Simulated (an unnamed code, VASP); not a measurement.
One calculation of SnO2, two programs

File INCAR:

```
  PREC = Accurate
  ENCUT = 600
  EDIFF = 1E-6
  ISMEAR = -1
  SIGMA = 0.05
  LREAL = F
  LASPH = T
  NELM = 80
  ALGO = Normal
  ISIF = 3
  LWAVE = F
  LCHARG = F
  GGA = PS
  IVDW = 12
  IBRION = 2
  NSW = 60
  EDIFFG = -0.01
```

KPOINTS

```
regular mesh
0
Gamma
  5 5 5
```

POSCAR

```
SnO2
1.0
    5.1752560000      0.0000000000      0.0000000000
    0.0000000000      5.1752560000      0.0000000000
    0.0000000000      0.0000000000      5.1752560000
Sn O
4 8
Direct
    0.0000000000      0.0000000000      0.0000000000
    0.5000000000      0.0000000000      0.5000000000
    0.5000000000      0.5000000000      0.0000000000
    0.0000000000      0.5000000000      0.5000000000
    0.6610980000      0.8389020000      0.1610980000
    0.8389020000      0.1610980000      0.6610980000
    0.1610980000      0.6610980000      0.8389020000
    0.3389020000      0.3389020000      0.3389020000
    0.6610980000      0.6610980000      0.6610980000
    0.8389020000      0.3389020000      0.1610980000
    0.1610980000      0.8389020000      0.3389020000
    0.3389020000      0.1610980000      0.8389020000
```

Contents of input.yaml:

```yaml
crystal:
  lattice:
    - [5.175256, 0.0, 0.0]
    - [0.0, 5.175256, 0.0]
    - [0.0, 0.0, 5.175256]
  atoms:
    - { symbol: Sn, position: [0.0, 0.0, 0.0] }
    - { symbol: Sn, position: [0.5, 0.0, 0.5] }
    - { symbol: Sn, position: [0.5, 0.5, 0.0] }
    - { symbol: Sn, position: [0.0, 0.5, 0.5] }
    - { symbol: O, position: [0.661098, 0.838902, 0.161098] }
    - { symbol: O, position: [0.838902, 0.161098, 0.661098] }
    - { symbol: O, position: [0.161098, 0.661098, 0.838902] }
    - { symbol: O, position: [0.338902, 0.338902, 0.338902] }
    - { symbol: O, position: [0.661098, 0.661098, 0.661098] }
    - { symbol: O, position: [0.838902, 0.338902, 0.161098] }
    - { symbol: O, position: [0.161098, 0.838902, 0.338902] }
    - { symbol: O, position: [0.338902, 0.161098, 0.838902] }
hamiltonian:
  xc: pbesol
  pseudopotentials: { kind: paw }
  dispersion: d3bj
kpoints:
  mp_grid: { grid: [5, 5, 5] }
scf:
  occupations: { method: fermi_dirac, width: 0.05 }
output:
  forces: true
  stress: true
  eigenvalues: true
relax:
  f_tol: 0.01
  max_steps: 40
  cell: { stress_tol: 0.05 }
```

Alike in both runs: task relaxation of cell and atoms; functional PBEsol; dispersion D3(BJ); k mesh 5 × 5 × 5; occupations fermi-dirac, width 0.05 eV; no spin polarisation.

```csv
,VASP,unnamed code
version,VASP 6.6.1,unnamed code
potentials or method,"VASP PAW PBE potentials, release 64 (Sn_d, O)",unnamed-code PAW
plane-wave cutoff (eV),600,420
valence electrons in the cell,104,104
```

VASP gave:

| Quantity | Value |
| --- | --- |
| gap on the k mesh at the Fermi level, each at its own relaxed structure (eV) | 0.98 |
| relaxed volume (Å³/atom) | 11.00 |
| relaxed length of the cell vector where the two differ most in proportion (Å) | 5.091 |

Estimate the unnamed code's values.

gap on the k mesh at the Fermi level, each at its own relaxed structure (eV): 1.00; relaxed volume (Å³/atom): 10.98; relaxed length of the cell vector where the two differ most in proportion (Å): 5.088.

VASP's potentials were made for PBE, not for PBEsol.

Noted on the unnamed code's run: Pulay correction over one GPa; odd divisions of the mesh miss points on the zone boundary, where band edges often lie, so the gap on the mesh can be too wide; the plane-wave basis is chosen anew once the cell has moved, so the energies of steps on either side of that aren't comparable.

How long it took:

|  | VASP | unnamed code |
| --- | --- | --- |
| wall time | not given | 15 s |
| run on | 1 core | 4 threads |
| processor | Intel Xeon 6975P-C (Granite Rapids) | Arm Neoverse V1 |
| launch command | `mpirun -np 1 vasp_std > vasp.out` | `dft run input.yaml --threads 4 --pin off --max-ram 11264MiB --backend cpu --events-out ev --progress --plain --runs-dir out` |

Each run was timed once on a shared host, so it is rough. The unnamed code's time covers its whole relaxation, of 7 steps. The unnamed code was a development build.
